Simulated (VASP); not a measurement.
# Si (I4_1/amd) in VASP: single point with r2SCAN

Aim: the single point of Si with r2SCAN.

Program: VASP 6.6.1. These are calculated values, not measurements. Logs are shortened: lines on timing, memory, paths and dates and some standing lists are left out, and cuts for length are marked.

## (1) The cell of the first run

It takes space group I4_1/amd (No. 141, tetragonal). Conventional cell: a = 3.840 Å, b = 3.840 Å, c = 5.635 Å, α = 90.00°, β = 90.00°, γ = 90.00°. Within 3.1 Å of Si (site symmetry -4m2) lie 4 Si at 2.38 Å.

## (2) Single point, r2SCAN (strain +0.0375 x Voigt [0, 1, 0, 0, 0, 0])

POSCAR

```
Si
1.0
    0.0000000000      2.8173001250      2.7154700000
    2.7154700000      0.0000000000      2.7154700000
    2.7154700000      2.8173001250      0.0000000000
Si
2
Direct
    0.5000000000      0.5000000000      0.5000000000
    0.7500000000      0.7500000000      0.7500000000
```

INCAR.step1

```
SYSTEM = Si
PREC = Accurate
ENCUT = 550
ISMEAR = 0
SIGMA = 0.05
LREAL = .FALSE.
LASPH = .TRUE.
NELM = 120
NBANDS = 11
GGA = PE
ALGO = Normal
EDIFF = 1E-5
LWAVE = .TRUE.
LCHARG = .FALSE.
GGA_COMPAT = .FALSE.
```

INCAR.step2

```
SYSTEM = Si
PREC = Accurate
ENCUT = 550
EDIFF = 1E-6
ISMEAR = 0
SIGMA = 0.05
LREAL = .FALSE.
LASPH = .TRUE.
NELM = 120
ALGO = Normal
ISIF = 2
LWAVE = .FALSE.
LCHARG = .FALSE.
METAGGA = R2SCAN
LMIXTAU = .TRUE.
NBANDS = 11
ISTART = 1
GGA_COMPAT = .FALSE.
```

KPOINTS

```
regular mesh
0
G
  10 10 10
  0 0 0
```

Potentials or basis: VASP PAW PBE potentials, release 64 (Si).

Run with:

```
> cat potpaw_PBE.64/Si/POTCAR > POTCAR
> cp INCAR.step1 INCAR
> mpirun -np 1 vasp_std > vasp.out
> cp INCAR.step2 INCAR
> mpirun -np 1 vasp_std > vasp.out
```

OUTCAR:

```text
SYSTEM = Si
   PREC = Accurate
   ENCUT = 550
   EDIFF = 1E-6
   ISMEAR = 0
   LREAL = .FALSE.
   LASPH = .TRUE.
   NELM = 120
   ISIF = 2
   METAGGA = R2SCAN
   ISTART = 1

 ion  position               nearest neighbor table
   1  0.500  0.500  0.500-   2 2.38   2 2.38   2 2.38   2 2.38
   2  0.750  0.750  0.750-   1 2.38   1 2.38   1 2.38   1 2.38

  LATTYP: Found a body centered tetragonal cell.
 ALAT       =     3.8402545022
 C/A-ratio  =     1.4672465710

  Lattice vectors:

 A1 = (   0.0000000000,  -2.8173001250,   2.7154700000)
 A2 = (   0.0000000000,  -2.8173001250,  -2.7154700000)
 A3 = (   2.7154700000,   2.8173001250,   0.0000000000)

Analysis of symmetry for initial positions (statically):
=====================================================================
 Subroutine PRICEL returns:
 Original cell was already a primitive cell.

 Routine SETGRP: Setting up the symmetry group for a
 body centered tetragonal supercell.

 Subroutine GETGRP returns: Found 16 space group operations
 (whereof  8 operations were pure point group operations)
 out of a pool of 16 trial point group operations.

The static configuration has the point symmetry D_2d.
 The point group associated with its full space group is D_4h.

Analysis of symmetry for dynamics (positions and initial velocities):
=====================================================================
 Subroutine PRICEL returns:
 Original cell was already a primitive cell.

 Routine SETGRP: Setting up the symmetry group for a
 body centered tetragonal supercell.

 Subroutine GETGRP returns: Found 16 space group operations
 (whereof  8 operations were pure point group operations)
 out of a pool of 16 trial point group operations.

The dynamic configuration has the point symmetry D_2d.
 The point group associated with its full space group is D_4h.

 Subroutine INISYM returns: Found 16 space group operations
 (whereof  8 operations are pure point group operations),
 and found     1 'primitive' translations

----------------------------------------------------------------------------------------

                                     Primitive cell

  volume of cell :      41.5483

  direct lattice vectors                    reciprocal lattice vectors
     0.000000000  2.817300125  2.715470000    -0.184130187  0.177474879  0.184130187
     2.715470000  0.000000000  2.715470000     0.184130187 -0.177474879  0.184130187
     2.715470000  2.817300125  0.000000000     0.184130187  0.177474879 -0.184130187

  length of vectors
     3.912921839  3.840254502  3.912921839     0.315127252  0.315127252  0.315127252

[... 91 lines left out ...]
   NELECT =       8.0000    total number of electrons
   NUPDOWN=      -1.0000    fix difference up-down
   EMIN   =  10.00;   EMAX   =-10.00  energy-range for DOS
   EFERMI =   0.00;   METHOD = LEGACY
   ISMEAR =     0;   SIGMA  =   0.05  broadening in eV -4-tet -1-fermi 0-gaus
   EFERMI_NEDOS =   21; number of points for ismear=-14 and -15
   IALGO  =     38    algorithm
   IMIX   =      4    mixing-type and parameters
     AMIX     =   0.40;   BMIX     =  1.00
     AMIX_MAG =   1.60;   BMIX_MAG =  1.00
  volume/ion in A,a.u.               =      20.77       140.19
  Fermi-wavevector in a.u.,A,eV,Ry     =   0.945338  1.786430 12.159036  0.893664
  Thomas-Fermi vector in A             =   2.073230
   LORBIT       =      0    0 simple, 1 ext, 2 COOP (PROOUT), +10 PAW based schemes
   METAGGA = R2SCAN    functional components
   LHFCALC =     F    Hartree Fock is set to
   AEXX    =    0.0000 exact exchange contribution
   IVDW    =     0    specifies the selected vdW correction
   LEPSILON=     F    determine dielectric tensor
   LRPA    =     F    only Hartree local field effects (RPA)
 non-spin polarized calculation
 Gauss-broadening in eV      SIGMA  =   0.05
  energy-cutoff  :      550.00
  volume of cell :       41.55
 maximum number of plane-waves:      1247
 NGX is ok and might be reduce to    30

 number of electron       8.0000001 magnetization

 Free energy of the ion-electron system (eV)
  ---------------------------------------------------
  ext. energy  EPLUGINS =         0.00000000
  ---------------------------------------------------
  free energy    TOTEN  =       -17.52462951 eV

  energy without entropy =      -17.52462951  energy(sigma->0) =      -17.52462951

 E-fermi :   5.7316     XC(G=0):  -9.7096

 val. band max:        5.4657553128   @ k =   0.0000   0.0000   0.0000
 cond. band min:       6.0981360025   @ k =   0.4000   0.4000   0.0000
 fundamental gap:      0.6323806897
 Fermi energy:         5.7316249505

 k-point     1 :       0.0000    0.0000    0.0000
  band No.  band energies     occupation
      1      -6.8971      2.00000
      2       5.1809      2.00000
      3       5.4658      2.00000
      4       5.4658      2.00000
      5       8.0666      0.00000
      6       8.0666      0.00000
      7       8.2167      0.00000
      8       8.8854      0.00000
      9      13.1300      0.00000
     10      13.8232      0.00000
     11      13.9043      0.00000
[... 309 lines left out ...]
 k-point    24 :       0.4000    0.3000    0.0000
  band No.  band energies     occupation
      1      -4.6510      2.00000
      2      -0.1408      2.00000
      3       2.4362      2.00000
      4       2.8068      2.00000
      5       6.5618      0.00000
      6       7.8534      0.00000
      7      12.3413      0.00000
      8      13.0929      0.00000
      9      16.0118      0.00000
     10      16.8708      0.00000
     11      18.0096      0.00000

 [... further k-points ...]

------------------------ aborting loop because EDIFF is reached ----------------------------------------

  FORCE on cell =-STRESS in cart. coord.  units (eV):
  Direction    XX          YY          ZZ          XY          YZ          ZX
  --------------------------------------------------------------------------------------
  -------------------------------------------------------------------------------------
  Total       -0.4054127     -1.4763811     -0.4054127      0.0000000      0.0000000      0.0000000
  in kB      -15.6334486    -56.9319340    -15.6334486      0.0000000      0.0000000      0.0000000
  external PRESSURE =     -29.3996104 kB  Pullay stress =       0.0000000 kB

 VOLUME and BASIS-vectors are now :
 -----------------------------------------------------------------------------
  energy-cutoff  :      550.00
  volume of cell :       41.55
      direct lattice vectors                 reciprocal lattice vectors
     0.000000000  2.817300125  2.715470000    -0.184130187  0.177474879  0.184130187
     2.715470000  0.000000000  2.715470000     0.184130187 -0.177474879  0.184130187
     2.715470000  2.817300125  0.000000000     0.184130187  0.177474879 -0.184130187

 POSITION                                       TOTAL-FORCE (eV/Angst)
 -----------------------------------------------------------------------------------
      2.71547      2.81730      2.71547         0.000000      0.000000      0.000000
      4.07320      4.22595      4.07320        -0.000000      0.000000     -0.000000
 -----------------------------------------------------------------------------------
    total drift:                                0.000000     -0.000000     -0.000000

  FREE ENERGIE OF THE ION-ELECTRON SYSTEM (eV)
  ---------------------------------------------------
  free  energy   TOTEN  =       -17.5246295052 eV

  energy  without entropy=      -17.5246295052  energy(sigma->0) =      -17.52462951
```

OUTCAR.step1:

```text
SYSTEM = Si
   PREC = Accurate
   ENCUT = 550
   ISMEAR = 0
   LREAL = .FALSE.
   LASPH = .TRUE.
[... 561 lines left out ...]
      2.71547      2.81730      2.71547         0.000000      0.000000      0.000000
      4.07320      4.22595      4.07320        -0.000000     -0.000000     -0.000000
 -----------------------------------------------------------------------------------
    total drift:                                0.000000     -0.000000     -0.000000

  FREE ENERGIE OF THE ION-ELECTRON SYSTEM (eV)
  ---------------------------------------------------
  free  energy   TOTEN  =       -10.8346597995 eV

  energy  without entropy=      -10.8346597995  energy(sigma->0) =      -10.83465980
```

It took 3 min on 1 thread of Intel Xeon (Emerald Rapids), shared host; peak memory 0.19 GiB.

Results:

```
Free energy            : -17.5246 eV
Pressure               : -2.9 GPa
Band gap on the k mesh : 0.63 eV (least direct gap 2.60 eV)
```

Levels at points of the mesh, in eV from the valence-band top:
```csv
k point,band 1,band 2,band 3,band 4,band 5,band 6,band 7,band 8
"(0.00, 0.00, 0.00)",-12.36,-0.28,0.00,0.00,2.60,2.60,2.75,3.42
"(0.50, 0.00, 0.00)",-10.00,-7.19,-1.52,-1.15,1.59,3.43,3.65,8.19
"(0.50, 0.50, 0.00)",-8.06,-8.06,-3.10,-3.10,0.79,0.79,10.23,10.23
"(0.50, 0.00, 0.50)",-8.28,-8.28,-2.81,-2.81,1.10,1.10,10.47,10.47
```

Caveat: the cell differs from its parent crystal (strain +0.0375 x Voigt [0, 1, 0, 0, 0, 0]); the PAW data sets were made with another functional, which shifts forces and pressure a little. A k mesh can miss the band edges.
